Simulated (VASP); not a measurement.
BP: single point with PBE+D3(BJ)

System: BP, a slab with vacuum.

```
B P
1.0
     3.26031    0.00000    0.00000
    -1.63016    2.82351    0.00000
     0.00000    0.00000   22.78000
B P
1 1
Direct
  0.33333 0.66667 0.33146
  0.66667 0.33333 0.33175
```

```
Program             : VASP 6.6.1
Task                : single point
Functional          : PBE
Dispersion          : D3(BJ)
Potentials or basis : VASP PAW PBE potentials, release 64 (B, P)
Cutoff              : 420 eV
k mesh              : 12 × 12 × 1
Occupations         : gaussian, width 0.04 eV
Spin                : no spin polarisation
```

The largest force is 0.019 eV/Å. The band gap on the k mesh is 0.95 eV and the dispersion energy per atom is -0.124 eV.

Forces on the atoms (eV/Å):
```
B    0.000  0.000  0.019
P    0.000  0.000 -0.019
```

Levels at points of the mesh, in eV from the valence-band top:
| k point | band 1 | band 2 | band 3 | band 4 | band 5 | band 6 | band 7 | band 8 |
| --- | --- | --- | --- | --- | --- | --- | --- | --- |
| (0.00, 0.00, 0.00) | -13.44 | -3.94 | -1.66 | -1.66 | 3.86 | 4.56 | 4.56 | 4.97 |
| (0.50, 0.00, 0.00) | -10.78 | -8.14 | -3.57 | -0.99 | 1.51 | 2.72 | 7.82 | 8.74 |

It took 34 s on 1 thread of Intel Xeon 8481C, with other jobs on the host, peak memory 0.29 GiB.
